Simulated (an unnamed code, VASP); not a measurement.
Two plane-wave programs on Cd2SnO3

```
Cd Sn O
1.0
     3.78344    0.00000    0.00000
    -1.89172    3.27655    0.00000
     0.00000    0.00000    8.02271
Cd Sn O
2 1 3
Direct
  0.66667 0.33333 0.32563
  0.66667 0.33333 0.67437
  0.00000 0.00000 0.00000
  0.00000 0.00000 0.50000
  0.33333 0.66667 0.00000
  0.33333 0.66667 0.50000
```

Change from the starting cell: species swapped into the La2Al3Ge type (P-6m2, No. 187).

Alike in both runs: task relaxation of cell and atoms; functional PBE; k mesh 12 × 12 × 6; occupations gaussian, width 0.1 eV; no spin polarisation.

|  | VASP | unnamed code |
| --- | --- | --- |
| version | VASP 6.6.1 | unnamed code |
| potentials or method | VASP PAW PBE potentials, release 64 (Cd, Sn_d, O) | scalar-relativistic, plane waves, PAW |
| plane-wave cutoff (eV) | 600 | 420 |
| valence electrons in the cell | 56 | 72 |

The unnamed code gave:

| Item | Value |
| --- | --- |
| gap on the k mesh at the Fermi level, each at its own relaxed structure (eV) | none |
| relaxed volume (Å³/atom) | 16.71 |
| relaxed length of the cell vector where the two differ most in proportion (Å) | 8.072 |

**Question.** Which values does VASP return?

**Answer.** gap on the k mesh at the Fermi level, each at its own relaxed structure (eV): none; relaxed volume (Å³/atom): 16.71; relaxed length of the cell vector where the two differ most in proportion (Å): 8.055.

A gap of «none» marks a metal or a gap that the smearing closes. VASP's potentials hold 56 valence electrons a cell and the unnamed code's 72, so a difference there can come from the potentials and not from the codes.

Cost of the runs:

- unnamed code: 134 s of wall time on 1 thread of an Intel Xeon at 2.7 GHz, started by `dft run input.yaml --threads 1 --pin off --max-ram 2560MiB --backend cpu --events-out ev --progress --plain --runs-dir out`.

Each run was timed once on a shared host, so it is rough. The unnamed code's time covers its whole relaxation, of 4 steps. The unnamed code was a development build.
